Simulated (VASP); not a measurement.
## Ti8CuO16 (a cell with a defect): single point with PBE

The system is Ti8CuO16 (a cell with a defect).

```
CELL_PARAMETERS angstrom
0.00000 -7.59701 0.00000
7.59701 0.00000 0.00000
-1.89925 1.89925 4.85157
ATOMIC_POSITIONS crystal
Ti 0.00426 0.99861 0.00810
Ti 0.38315 0.11790 0.50647
Ti 0.00107 0.50095 0.00671
Ti 0.38391 0.63286 0.50719
Ti 0.50301 0.99907 0.00665
Ti 0.86835 0.11706 0.50589
Ti 0.50315 0.49771 0.00508
Ti 0.86864 0.63254 0.50642
O 0.48691 0.22541 0.91633
O 0.10511 0.09971 0.42134
O 0.27611 0.01505 0.09650
O 0.40050 0.39632 0.59161
O 0.48444 0.72480 0.91520
O 0.10403 0.61962 0.42181
O 0.27594 0.51413 0.09875
O 0.39761 0.89803 0.59558
O 0.98753 0.22552 0.91449
O 0.60327 0.10429 0.41745
O 0.77680 0.01730 0.09809
O 0.88178 0.39731 0.59121
O 0.98593 0.72463 0.91363
O 0.60282 0.61306 0.41683
O 0.77687 0.51581 0.09942
O 0.88725 0.89843 0.59639
Cu 0.11967 0.38198 0.50888
```

```json
{
  "Program": "VASP 6.6.1",
  "Task": "single point",
  "Functional": "PBE",
  "Potentials or basis": "VASP PAW PBE potentials, release 64 (Ti_sv, O, Cu)",
  "Cutoff": "520 eV",
  "k mesh": "1 × 1 × 1",
  "Occupations": "fermi-dirac, width 0.01 eV",
  "Spin": "collinear spin",
  "Fixed moment": "1 μB"
}
```

```
Pressure                                              : 5.1 GPa
Largest force                                         : 0.043 eV/Å
Net moment                                            : 1.00 μB per cell
Site moments                                          : Ti +0.14, +0.11, +0.13, +0.09 (each value once); O -0.01; Cu +0.05 μB
Valence electrons inside the program's atomic spheres : Ti 10.26, 10.31, 10.27, 10.32 (each value once); O 5.07, 5.06, 5.09 (each value once); Cu 10.02
```

Forces on the atoms (eV/Å):
```
Ti  -0.005 -0.004  0.002
Ti   0.033  0.028  0.000
Ti  -0.014  0.000 -0.003
Ti  -0.008  0.018  0.000
Ti  -0.007  0.003 -0.006
Ti   0.029 -0.010  0.001
Ti  -0.016 -0.007 -0.002
Ti  -0.022 -0.019  0.001
O    0.011  0.003  0.013
O   -0.026  0.005  0.012
O   -0.002  0.004 -0.012
O    0.000 -0.031 -0.008
O    0.001 -0.006  0.026
O    0.023  0.001  0.002
O   -0.004  0.006 -0.022
O    0.001  0.001 -0.011
O    0.013 -0.005  0.027
O   -0.004 -0.002  0.012
O   -0.004  0.002 -0.016
O   -0.002  0.031 -0.007
O    0.005 -0.005  0.018
O    0.005 -0.016  0.006
O   -0.002  0.009 -0.017
O   -0.011  0.001 -0.013
Cu   0.006 -0.006 -0.005
```

Stress tensor (GPa, compression positive):
```
 2.43 -0.17  0.70
-0.17  2.46 -0.82
 0.70 -0.82 10.36
```

Wall time 2.9 min on 1 thread of Intel Xeon 8481C, with other jobs on the host, peak memory 0.5 GiB.

Caveat: the k points lie up to 1.28 Å⁻¹ apart, too coarse for converged energies, forces and pressures; the total moment is fixed, so each spin has its own Fermi level and the state may be an excited one.
